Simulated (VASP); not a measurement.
# TiN in VASP: single point with PBE

Aim: the single point of TiN with PBE.

Everything below comes from runs of VASP 6.6.1. Logs are shortened: lines on timing, memory, paths and dates and some standing lists are left out, and cuts for length are marked.

## Step 1: The cell of the first run

The cell holds a slab with vacuum, 12 atoms: a = 5.058 Å, b = 5.058 Å, c = 29.071 Å, α = 90.00°, β = 90.00°, γ = 120.00°.

## Step 2: Single point, PBE

INCAR reads:

```
PREC = Accurate ; ENCUT = 520
EDIFF = 1E-6 ; ISMEAR = 1
SIGMA = 0.1 ; LREAL = F
LASPH = T ; NELM = 120
ALGO = Normal ; ISIF = 2
LWAVE = F ; LCHARG = T
LDIPOL = T ; IDIPOL = 3
DIPOL = 0.5 0.5 0.715 ; GGA = PE
LELF = T ; LVHAR = T
LVACPOTAV = T ; NBANDS = 63
GGA_COMPAT = F ; NELMDL = -8
```

KPOINTS reads:

```
Automatic mesh
0
Gamma
  9 9 1
```

POSCAR reads:

```
TiN
1.0
    2.5288423309      4.3800834014      0.0000000000
   -5.0576846618      0.0000000000      0.0000000000
    0.0000000000      0.0000000000     29.0705847276
N Ti
6 6
Direct
    0.3333333333      0.6666666667      0.6567114306
    0.6666666667      0.3333333333      0.6511255122
    0.0000000000      0.0000000000      0.6562126823
    0.6683214099      0.6676940221      0.7367097640
   -0.0006273878      0.3316785901      0.7367097640
    0.3323059779      0.0006273878      0.7367097640
    0.3369385920      0.3440152768      0.6915829647
    0.6559847232     -0.0070766847      0.6915829647
    0.0070766847      0.6630614080      0.6915829647
    0.6666666667      0.3333333333      0.7746426880
    0.0000000000      0.0000000000      0.7752788394
    0.3333333333      0.6666666667      0.7797613502
```

Potentials or basis: VASP PAW PBE potentials, release 64 (N, Ti_sv).

Run with:

```sh
cat potpaw_PBE.64/N/POTCAR potpaw_PBE.64/Ti_sv/POTCAR > POTCAR
mpirun -np 1 vasp_std > vasp.out
```

OUTCAR:

```text
PREC = Accurate
   ENCUT = 520
   EDIFF = 1E-6
   ISMEAR = 1
   LREAL = F
   LASPH = T
   NELM = 120
   ISIF = 2
   GGA = PE
   NELMDL = -8

 ion  position               nearest neighbor table
   1  0.333  0.667  0.657-   9 1.93   8 1.93   7 1.93
   2  0.667  0.333  0.651-   8 2.06   9 2.06   7 2.06
   3  0.000  0.000  0.656-   9 2.01   7 2.01   8 2.01
   4  0.668  0.668  0.737-  10 2.02  11 2.02  12 2.10   7 2.11   8 2.13   9 2.17
   5  0.999  0.332  0.737-  10 2.02  11 2.02  12 2.10   9 2.11   7 2.13   8 2.17
   6  0.332  0.001  0.737-  10 2.02  11 2.02  12 2.10   8 2.11   9 2.13   7 2.17
   7  0.337  0.344  0.692-   1 1.93   3 2.01   2 2.06   4 2.11   5 2.13   6 2.17   9 2.84   8 2.84

   8  0.656  0.993  0.692-   1 1.93   3 2.01   2 2.06   6 2.11   4 2.13   5 2.17   9 2.84   7 2.84

   9  0.007  0.663  0.692-   1 1.93   3 2.01   2 2.06   5 2.11   6 2.13   4 2.17   8 2.84   7 2.84

  10  0.667  0.333  0.775-   5 2.02   6 2.02   4 2.02  11 2.92  11 2.92  11 2.92
  11  0.000  0.000  0.775-   6 2.02   4 2.02   5 2.02  10 2.92  10 2.92  10 2.92
  12  0.333  0.667  0.780-   6 2.10   5 2.10   4 2.10

  LATTYP: Found a hexagonal cell.
 ALAT       =     5.0576846618
 C/A-ratio  =     5.7478049091

  Lattice vectors:

 A1 = (   2.5288423309,   4.3800834014,   0.0000000000)
 A2 = (  -5.0576846618,   0.0000000000,   0.0000000000)
 A3 = (   0.0000000000,   0.0000000000,  29.0705847276)

Analysis of symmetry for initial positions (statically):
=====================================================================
 Subroutine PRICEL returns:
 Original cell was already a primitive cell.

 Routine SETGRP: Setting up the symmetry group for a
 hexagonal supercell.

 Subroutine GETGRP returns: Found  3 space group operations
 (whereof  3 operations were pure point group operations)
 out of a pool of 24 trial point group operations.

The static configuration has the point symmetry C_3 .

Analysis of symmetry for dynamics (positions and initial velocities):
=====================================================================
 Subroutine PRICEL returns:
 Original cell was already a primitive cell.

 Routine SETGRP: Setting up the symmetry group for a
 hexagonal supercell.

 Subroutine GETGRP returns: Found  3 space group operations
 (whereof  3 operations were pure point group operations)
 out of a pool of 24 trial point group operations.

The dynamic configuration has the point symmetry C_3 .

 Subroutine INISYM returns: Found  3 space group operations
 (whereof  3 operations are pure point group operations),
 and found     1 'primitive' translations

----------------------------------------------------------------------------------------

                                     Primitive cell

  volume of cell :     644.0030

  direct lattice vectors                    reciprocal lattice vectors
     2.528842331  4.380083401  0.000000000     0.000000000  0.228306155  0.000000000
    -5.057684662  0.000000000  0.000000000    -0.197718930  0.114153078  0.000000000
     0.000000000  0.000000000 29.070584728     0.000000000  0.000000000  0.034399033

  length of vectors
     5.057684662  5.057684662 29.070584728     0.228306155  0.228306155  0.034399033

  position of ions in fractional coordinates (direct lattice)
     0.333333333  0.666666667  0.656711431
     0.666666667  0.333333333  0.651125512
     0.000000000  0.000000000  0.656212682
     0.668321410  0.667694022  0.736709764
     0.999372612  0.331678590  0.736709764
     0.332305978  0.000627388  0.736709764
     0.336938592  0.344015277  0.691582965
     0.655984723  0.992923315  0.691582965
     0.007076685  0.663061408  0.691582965
     0.666666667  0.333333333  0.774642688
     0.000000000  0.000000000  0.775278839
     0.333333333  0.666666667  0.779761350

  ion indices of the primitive-cell ions
   primitive index   ion index
                 1           1
                 2           2
                 3           3
                 4           4
                 5           5
                 6           6
                 7           7
                 8           8
                 9           9
                10          10
                11          11
                12          12

----------------------------------------------------------------------------------------

 KPOINTS: Automatic mesh

Automatic generation of k-mesh.
 Grid dimensions read from file:
 generate k-points for:    9    9    1

 Generating k-lattice:

  Cartesian coordinates                     Fractional coordinates (reciprocal lattice)
     0.000000000  0.025367351  0.000000000     0.111111111  0.000000000  0.000000000
    -0.021968770  0.012683675  0.000000000     0.000000000  0.111111111  0.000000000
     0.000000000  0.000000000  0.034399033     0.000000000  0.000000000  1.000000000

  Length of vectors
     0.025367351  0.025367351  0.034399033

  Shift w.r.t. Gamma in fractional coordinates (k-lattice)
     0.000000000  0.000000000  0.000000000

 Subroutine IBZKPT returns following result:
 ===========================================

 Found     15 irreducible k-points:

 Following reciprocal coordinates:
            Coordinates               Weight
  0.000000  0.000000  0.000000      1.000000
  0.111111  0.000000  0.000000      6.000000
  0.222222  0.000000  0.000000      6.000000
  0.333333  0.000000  0.000000      6.000000
  0.444444  0.000000  0.000000      6.000000
  0.111111  0.111111  0.000000      6.000000
  0.222222  0.111111  0.000000      6.000000
 -0.222222  0.333333  0.000000      6.000000
  0.333333  0.111111  0.000000      6.000000
 -0.333333  0.444444  0.000000      6.000000
  0.444444  0.111111  0.000000      6.000000
  0.222222  0.222222  0.000000      6.000000
  0.333333  0.222222  0.000000      6.000000
 -0.333333 -0.444444  0.000000      6.000000
  0.333333  0.333333  0.000000      2.000000
   k-points           NKPTS =     15   k-points in BZ     NKDIM =     15   number of bands    NBANDS=     63
   number of dos      NEDOS =    301   number of ions     NIONS =     12
   total plane-waves  NPLWV = 345600
   dimension x,y,z NGX =    40 NGY =   40 NGZ =  216
   dimension x,y,z NGXF=    80 NGYF=   80 NGZF=  432
   ions per type =               6   6
   NGX,Y,Z   is equivalent  to a cutoff of  13.15, 13.15, 12.35 a.u.
   NGXF,Y,Z  is equivalent  to a cutoff of  26.30, 26.30, 24.70 a.u.
 SYSTEM =  unknown system
   PREC   = accura    normal or accurate (medium, high low for compatibility)
   ISTART =      0    job   : 0-new  1-cont  2-samecut
   ICHARG =      2    charge: 1-file 2-atom 10-const
   ISPIN  =      1    spin polarized calculation?
   LNONCOLLINEAR =      F non collinear calculations
   LSORBIT =      F    spin-orbit coupling
   LASPH  =      T    aspherical Exc in radial PAW
   ENCUT  =  520.0 eV  38.22 Ry    6.18 a.u.   9.40  9.40 54.05*2*pi/ulx,y,z
   NELM   =    120;   NELMIN=  2; NELMDL= -8     # of ELM steps
   EDIFF  = 0.1E-05   stopping-criterion for ELM
   LREAL  =      F    real-space projection
   EDIFFG = 0.1E-04   stopping-criterion for IOM
   NSW    =      0    number of steps for IOM
   IBRION =     -1    ionic relax: 0-MD 1-quasi-New 2-CG
   NFREE  =      0    steps in history (QN), initial steepest desc. (CG)
   ISIF   =      2    stress and relaxation
   ISYM   =      2    0-nonsym 1-usesym 2-fastsym
   POTIM  = 0.5000    time-step for ionic-motion
   TEBEG  =    0.0;   TEEND  =   0.0 temperature during run
   PSTRESS=    0.0 pullay stress
   NELECT =     102.0000    total number of electrons
   NUPDOWN=      -1.0000    fix difference up-down
   EMIN   =  10.00;   EMAX   =-10.00  energy-range for DOS
   EFERMI =   0.00;   METHOD = LEGACY
   ISMEAR =     1;   SIGMA  =   0.10  broadening in eV -4-tet -1-fermi 0-gaus
   EFERMI_NEDOS =   21; number of points for ismear=-14 and -15
   IALGO  =     38    algorithm
   IMIX   =      4    mixing-type and parameters
     AMIX     =   0.40;   BMIX     =  1.00
     AMIX_MAG =   1.60;   BMIX_MAG =  1.00
  volume/ion in A,a.u.               =      53.67       362.16
  Fermi-wavevector in a.u.,A,eV,Ry     =   0.885752  1.673829 10.674546  0.784557
  Thomas-Fermi vector in A             =   2.006827
   LORBIT       =      0    0 simple, 1 ext, 2 COOP (PROOUT), +10 PAW based schemes
   GGA     = PE    functional components
   LHFCALC =     F    Hartree Fock is set to
   AEXX    =    0.0000 exact exchange contribution
   IVDW    =     0    specifies the selected vdW correction
   LEPSILON=     F    determine dielectric tensor
   LRPA    =     F    only Hartree local field effects (RPA)
 non-spin polarized calculation
 Methfessel and Paxton  Order N= 1 SIGMA  =   0.10
  energy-cutoff  :      520.00
  volume of cell :      644.00
 maximum number of plane-waves:     17413
 NGX is ok and might be reduce to    40
   NGX = 19   NGY = 19   NGZ =109

 dipolmoment           0.000000      0.000000      0.432209 electrons x Angstroem

 number of electron     102.0000004 magnetization

 dipolmoment           0.000000      0.000000     -0.342566 electrons x Angstroem

 Free energy of the ion-electron system (eV)
  ---------------------------------------------------
  ext. energy  EPLUGINS =         0.00000000
  ---------------------------------------------------
  free energy    TOTEN  =      -104.64265572 eV

  energy without entropy =     -104.63437440  energy(sigma->0) =     -104.63989528

 E-fermi :  -3.2610     XC(G=0):  -3.0178

 val. band max:       -3.2621911380   @ k =   0.3333   0.0000   0.0000
 cond. band min:      -3.2608369671   @ k =   0.3333   0.1111   0.0000
 fundamental gap:      0.0013541709
 Fermi energy:        -3.2610396511

 k-point     1 :       0.0000    0.0000    0.0000
  band No.  band energies     occupation
      1     -60.5048      2.00000
      2     -60.4197      2.00000
      3     -60.3931      2.00000
      4     -59.7575      2.00000
      5     -59.6544      2.00000
      6     -59.6544      2.00000
[... 55 lines left out ...]
     62      -0.6372      0.00000
     63      -0.4373      0.00000

 k-point     2 :       0.1111    0.0000    0.0000
  band No.  band energies     occupation
      1     -60.5017      2.00000
      2     -60.4213      2.00000
      3     -60.3947      2.00000
      4     -59.7540      2.00000
      5     -59.6566      2.00000
      6     -59.6558      2.00000
[... 55 lines left out ...]
     62      -0.6617      0.00000
     63      -0.5144      0.00000

 k-point     3 :       0.2222    0.0000    0.0000
  band No.  band energies     occupation
      1     -60.4929      2.00000
      2     -60.4257      2.00000
      3     -60.3992      2.00000
      4     -59.7441      2.00000
      5     -59.6634      2.00000
      6     -59.6592      2.00000
[... 781 lines left out ...]
     62      -0.7819      0.00000
     63      -0.7422      0.00000

 k-point    15 :       0.3333    0.3333    0.0000
  band No.  band energies     occupation
      1     -60.4602      2.00000
      2     -60.4408      2.00000
      3     -60.4171      2.00000
      4     -59.7015      2.00000
      5     -59.6848      2.00000
      6     -59.6808      2.00000
[... 55 lines left out ...]
     62      -0.7737      0.00000
     63      -0.7579      0.00000

------------------------ aborting loop because EDIFF is reached ----------------------------------------

  FORCE on cell =-STRESS in cart. coord.  units (eV):
  Direction    XX          YY          ZZ          XY          YZ          ZX
  --------------------------------------------------------------------------------------
  -------------------------------------------------------------------------------------
  Total       10.2359790     10.2359790     -3.9712381      0.0000000      0.0000000     -0.0000000
  in kB       25.4654922     25.4654922     -9.8798106      0.0000000      0.0000000     -0.0000000
  external PRESSURE =      13.6837246 kB  Pullay stress =       0.0000000 kB

 VOLUME and BASIS-vectors are now :
 -----------------------------------------------------------------------------
  energy-cutoff  :      520.00
  volume of cell :      644.00
      direct lattice vectors                 reciprocal lattice vectors
     2.528842331  4.380083401  0.000000000     0.000000000  0.228306155  0.000000000
    -5.057684662  0.000000000  0.000000000    -0.197718930  0.114153078  0.000000000
     0.000000000  0.000000000 29.070584728     0.000000000  0.000000000  0.034399033

 POSITION                                       TOTAL-FORCE (eV/Angst)
 -----------------------------------------------------------------------------------
     -2.52884      1.46003     19.09099         0.000000      0.000000      1.592564
      0.00000      2.92006     18.92860         0.000000     -0.000000      3.626062
      0.00000      0.00000     19.07649         0.000000     -0.000000      2.334233
     -1.68691      2.92730     21.41658         0.094829     -0.000732      1.688798
      0.84973      4.37734     21.41658        -0.048048     -0.081758      1.688798
      0.83718      1.45553     21.41658        -0.046780      0.082490      1.688798
     -0.88786      1.47582     20.10472         1.264509     -0.164552     -3.899814
     -3.36301      2.87327     20.10472        -0.489749      1.177373     -3.899814
     -3.33566      0.03100     20.10472        -0.774761     -1.012821     -3.899814
      0.00000      2.92006     22.51932         0.000000     -0.000000     -0.435626
      0.00000      0.00000     22.53781         0.000000     -0.000000     -0.387090
     -2.52884      1.46003     22.66812         0.000000      0.000000     -0.097093
 -----------------------------------------------------------------------------------
    total drift:                               -0.000001      0.000003      0.001067

  FREE ENERGIE OF THE ION-ELECTRON SYSTEM (eV)
  ---------------------------------------------------
  free  energy   TOTEN  =      -104.6426557181 eV

  energy  without entropy=     -104.6343743970  energy(sigma->0) =     -104.63989528

 vacuum level on the upper side and lower side of the slab         1.580         4.378
```

Wall time 64 min (1 thread of Intel Xeon 8259CL, shared host); peak memory 0.98 GiB.

Results:

```yaml
Free_energy: -104.6427 eV
Largest_force: 4.103 eV/Å
Band_gap_on_the_k_mesh: zero (bands 51 and 52 overlap by 0.01 eV)
```

Forces on the atoms (eV/Å):
```
N    0.000  0.000  1.593
N    0.000  0.000  3.626
N    0.000  0.000  2.334
N    0.095 -0.001  1.689
N   -0.048 -0.082  1.689
N   -0.047  0.082  1.689
Ti   1.265 -0.165 -3.900
Ti  -0.490  1.177 -3.900
Ti  -0.775 -1.013 -3.900
Ti   0.000  0.000 -0.436
Ti   0.000  0.000 -0.387
Ti   0.000  0.000 -0.097
```
